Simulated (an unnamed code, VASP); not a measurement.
# Two plane-wave programs on SnSe2

```xyz
3
Lattice="3.7999 0.0000 0.0000 -1.8999 3.2908 0.0000 0.0000 0.0000 5.8815" Properties=species:S:1:pos:R:3 pbc="T T T"
Sn    0.0000    0.0000    0.0000
Se    0.0000    2.1938    1.5775
Se    1.8999    1.0969    4.3039
```

Alike in both runs: functional LDA; k mesh 12 × 12 × 4; no spin polarisation.

The unnamed code relaxed the structure, and its values are those at the end. VASP's run is a single point on that final structure, the one shown.

|  | VASP | unnamed code |
| --- | --- | --- |
| version | VASP 6.6.1 | unnamed code |
| potentials or method | VASP PAW LDA potentials, release 64 (Sn_d, Se), cutoff 520 eV | plane waves, PAW |
| occupations | gaussian, width 0.01 eV | fixed |
| valence electrons in the cell | 26 | 46 |

|  | VASP | unnamed code | unnamed code less VASP |
| --- | --- | --- | --- |
| pressure (GPa) | 0.2 | 0.0 | -0.20 |
| rms of the force components (eV/Å) | 0.013 | 0.001 | -0.0116 |

LDA's correlation is that of Perdew and Zunger in VASP and of Perdew and Wang (1992) in the unnamed code. VASP's potentials hold 26 valence electrons a cell and the unnamed code's 46, so a difference there can come from the potentials and not from the codes. The unnamed code's warnings: metallic iterate.
